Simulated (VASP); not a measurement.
# PtS2 in VASP: single point with revPBE+D3(BJ)

Aim: the single point of PtS2 with revPBE+D3(BJ).

All numbers are computed with VASP 6.6.1; they aren't measurements. Logs are shortened: lines on timing, memory, paths and dates and some standing lists are left out, and cuts for length are marked.

## 1. The cell of the first run

The cell holds a slab with vacuum, 6 atoms: a = 3.542 Å, b = 3.542 Å, c = 22.467 Å, α = 90.00°, β = 90.00°, γ = 120.00°.

## 2. Single point, revPBE+D3(BJ)

INCAR

```
SYSTEM = PtS2
ALGO = Normal ; DIPOL = 0.5 0.5 0.390
EDIFF = 1E-6 ; ENCUT = 520
GGA = RE ; IDIPOL = 3
ISIF = 2 ; ISMEAR = 0
IVDW = 12 ; LASPH = .True.
LCHARG = .False. ; LDIPOL = .True.
LREAL = .False. ; LWAVE = .False.
NBANDS = 31 ; NELM = 60
PREC = Accurate ; SIGMA = 0.05
```

KPOINTS

```
k-points
0
Gamma
  9 9 1
  0 0 0
```

POSCAR

```
PtS2
1.0
    3.5415278079      0.0000000000      0.0000000000
   -1.7707639039      3.0670530498      0.0000000000
    0.0000000000      0.0000000000     22.4670615492
S Pt
4 2
Direct
    0.6666666667      0.3333333333      0.2002932155
    0.3333333333      0.6666666667      0.3108341854
    0.3333333333      1.0000000000      0.4683981816
    0.6666666667      0.6666666667      0.5789391515
    0.0000000000      0.0000000000      0.2555637004
    1.0000000000      1.3333333333      0.5236686665
```

Potentials or basis: VASP PAW PBE potentials, release 64 (S, Pt).

The run is started by

```
$ cat potpaw_PBE.64/S/POTCAR potpaw_PBE.64/Pt/POTCAR > POTCAR
$ mpirun -np 1 vasp_std > vasp.out
```

OUTCAR:

```text
SYSTEM = PtS2
   EDIFF = 1E-6
   ENCUT = 520
   GGA = RE
   ISIF = 2
   ISMEAR = 0
   IVDW = 12
   LASPH = .True.
   LREAL = .False.
   NELM = 60
   PREC = Accurate
 IVDW          = 12

 ion  position               nearest neighbor table
   1  0.667  0.333  0.200-   5 2.39   5 2.39   5 2.39
   2  0.333  0.667  0.311-   5 2.39   5 2.39   5 2.39
   3  0.333  0.000  0.468-   6 2.39   6 2.39   6 2.39
   4  0.667  0.667  0.579-   6 2.39   6 2.39   6 2.39
   5  0.000  0.000  0.256-   1 2.39   1 2.39   1 2.39   2 2.39   2 2.39   2 2.39
   6  0.000  0.333  0.524-   3 2.39   3 2.39   3 2.39   4 2.39   4 2.39   4 2.39

  LATTYP: Found a hexagonal cell.
 ALAT       =     3.5415278079
 C/A-ratio  =     6.3438896340

  Lattice vectors:

 A1 = (   3.5415278079,   0.0000000000,   0.0000000000)
 A2 = (  -1.7707639039,   3.0670530498,   0.0000000000)
 A3 = (   0.0000000000,   0.0000000000,  22.4670615492)

Analysis of symmetry for initial positions (statically):
=====================================================================
 Subroutine PRICEL returns:
 Original cell was already a primitive cell.

 Routine SETGRP: Setting up the symmetry group for a
 hexagonal supercell.

 Subroutine GETGRP returns: Found  2 space group operations
 (whereof  1 operations were pure point group operations)
 out of a pool of 24 trial point group operations.

The static configuration has the point symmetry C_1 .
 The point group associated with its full space group is C_2 .

Analysis of symmetry for dynamics (positions and initial velocities):
=====================================================================
 Subroutine PRICEL returns:
 Original cell was already a primitive cell.

 Routine SETGRP: Setting up the symmetry group for a
 hexagonal supercell.

 Subroutine GETGRP returns: Found  2 space group operations
 (whereof  1 operations were pure point group operations)
 out of a pool of 24 trial point group operations.

The dynamic configuration has the point symmetry C_1 .
 The point group associated with its full space group is C_2 .

 Subroutine INISYM returns: Found  2 space group operations
 (whereof  1 operations are pure point group operations),
 and found     1 'primitive' translations

----------------------------------------------------------------------------------------

                                     Primitive cell

  volume of cell :     244.0384

  direct lattice vectors                    reciprocal lattice vectors
     3.541527808  0.000000000  0.000000000     0.282364012  0.163022938  0.000000000
    -1.770763904  3.067053050  0.000000000     0.000000000  0.326045877  0.000000000
[... 106 lines left out ...]
   EFERMI =   0.00;   METHOD = LEGACY
   ISMEAR =     0;   SIGMA  =   0.05  broadening in eV -4-tet -1-fermi 0-gaus
   EFERMI_NEDOS =   21; number of points for ismear=-14 and -15
   IALGO  =     38    algorithm
   IMIX   =      4    mixing-type and parameters
     AMIX     =   0.40;   BMIX     =  1.00
     AMIX_MAG =   1.60;   BMIX_MAG =  1.00
  volume/ion in A,a.u.               =      40.67       274.48
  Fermi-wavevector in a.u.,A,eV,Ry     =   0.924854  1.747720 11.637800  0.855354
  Thomas-Fermi vector in A             =   2.050645
   LORBIT       =      0    0 simple, 1 ext, 2 COOP (PROOUT), +10 PAW based schemes
   GGA     = RE    functional components
   LHFCALC =     F    Hartree Fock is set to
   AEXX    =    0.0000 exact exchange contribution
   IVDW    =    12    specifies the selected vdW correction
   LEPSILON=     F    determine dielectric tensor
   LRPA    =     F    only Hartree local field effects (RPA)
 non-spin polarized calculation
 Gauss-broadening in eV      SIGMA  =   0.05
  energy-cutoff  :      520.00
  volume of cell :      244.04
 maximum number of plane-waves:      6671
   NGX = 13   NGY = 13   NGZ = 83

 dipolmoment           0.000000      0.000000     -0.000007 electrons x Angstroem

 number of electron      44.0000000 magnetization

 dipolmoment           0.000000      0.000000      0.000002 electrons x Angstroem

 Free energy of the ion-electron system (eV)
  ---------------------------------------------------
  ext. energy  EPLUGINS =         0.00000000
  ---------------------------------------------------
  free energy    TOTEN  =       -28.79080705 eV

  energy without entropy =      -28.79080705  energy(sigma->0) =      -28.79080705

 E-fermi :  -0.3120     XC(G=0):  -5.4137

 val. band max:       -0.5540725793   @ k =   0.1111   0.1111   0.0000
 cond. band min:       0.9679345956   @ k =   0.2222   0.0000   0.0000
 fundamental gap:      1.5220071749
 Fermi energy:        -0.3119833227

 k-point     1 :       0.0000    0.0000    0.0000
  band No.  band energies     occupation
      1     -14.8178      2.00000
      2     -14.7839      2.00000
      3     -12.6486      2.00000
      4     -12.5673      2.00000
      5      -6.3049      2.00000
      6      -6.3038      2.00000
[... 805 lines left out ...]
     30       7.7056      0.00000
     31       8.0527      0.00000

 [... further k-points ...]

------------------------ aborting loop because EDIFF is reached ----------------------------------------

 vacuum level on the upper side and lower side of the slab       (xc-potential included)        -0.293        -0.292

 Edisp (eV)   -3.75385

 E8    (eV) :    -2.5782

  FORCE on cell =-STRESS in cart. coord.  units (eV):
  Direction    XX          YY          ZZ          XY          YZ          ZX
  --------------------------------------------------------------------------------------
  -------------------------------------------------------------------------------------
  Total      -1.24396    -1.20891    -1.00733    -0.03035     0.11338    -0.06546
  in kB      -8.16693    -7.93685    -6.61337    -0.19926     0.74437    -0.42976
  external pressure =       -7.57 kB  Pullay stress =        0.00 kB

 VOLUME and BASIS-vectors are now :
 -----------------------------------------------------------------------------
  energy-cutoff  :      520.00
  volume of cell :      244.04
      direct lattice vectors                 reciprocal lattice vectors
     3.541527808  0.000000000  0.000000000     0.282364012  0.163022938  0.000000000
    -1.770763904  3.067053050  0.000000000     0.000000000  0.326045877  0.000000000
     0.000000000  0.000000000 22.467061549     0.000000000  0.000000000  0.044509603

 POSITION                                       TOTAL-FORCE (eV/Angst)
 -----------------------------------------------------------------------------------
      1.77076      1.02235      4.50000         0.001802     -0.009848      0.007779
     -0.00000      2.04470      6.98353         0.014157     -0.031207      0.070422
      1.18051      0.00000     10.52353        -0.019948      0.027864     -0.070422
      1.18051      2.04470     13.00706        -0.007627      0.006485     -0.007779
      0.00000      0.00000      5.74177         0.000027      0.013366      0.102743
     -0.59025      1.02235     11.76530         0.011589     -0.006660     -0.102743
 -----------------------------------------------------------------------------------
    total drift:                               -0.000135     -0.000081      0.000037

  FREE ENERGIE OF THE ION-ELECTRON SYSTEM (eV)
  ---------------------------------------------------
  free  energy   TOTEN  =       -32.5446603989 eV

  energy  without entropy=      -32.5446603989  energy(sigma->0) =      -32.54466040

 vacuum level on the upper side and lower side of the slab         5.232         5.232
```

stdout:

```text
POSCAR found type information on POSCAR S Pt
 POSCAR found :  2 types and       6 ions
 scaLAPACK will be used
 -----------------------------------------------------------------------------
|                                                                             |
|                                                                             |
|     You enforced a specific xc type in the INCAR file but a different       |
|     I HOPE YOU KNOW WHAT YOU ARE DOING!                                     |
|                                                                             |
 -----------------------------------------------------------------------------

 LDA part: xc-table for (Slater+PW92), standard interpolation
 POSCAR, INCAR and KPOINTS ok, starting setup
 FFT: planning ... GRIDC
 FFT: planning ... GRID_SOFT
 FFT: planning ... GRID
 WAVECAR not read
 entering main loop
```

Run time: 5.1 min. Hardware: 1 thread of Intel Xeon Platinum 8259CL at 2.50GHz (Skylake/Cascade Lake), shared host; peak memory 0.45 GiB.

What came out:

```yaml
Free_energy: -32.5447 eV
Largest_force: 0.104 eV/Å
Band_gap_on_the_k_mesh: 1.52 eV (least direct gap 1.61 eV)
Dispersion_energy_per_atom: -0.626 eV
```

Forces on the atoms (eV/Å):
```
S    0.002 -0.010  0.008
S    0.014 -0.031  0.070
S   -0.020  0.028 -0.070
S   -0.008  0.006 -0.008
Pt   0.000  0.013  0.103
Pt   0.012 -0.007 -0.103
```

Levels at points of the mesh, in eV from the valence-band top:
```csv
k point,band 18,band 19,band 20,band 21,band 22,band 23,band 24,band 25,band 26,band 27
"(0.00, 0.00, 0.00)",-0.51,-0.47,-0.47,-0.45,-0.44,3.00,3.00,3.04,3.04,5.23
```

Caveat: the PAW data sets were made with another functional, which shifts forces and pressure a little; spin-orbit coupling is left out, which moves the levels of the heavy elements.
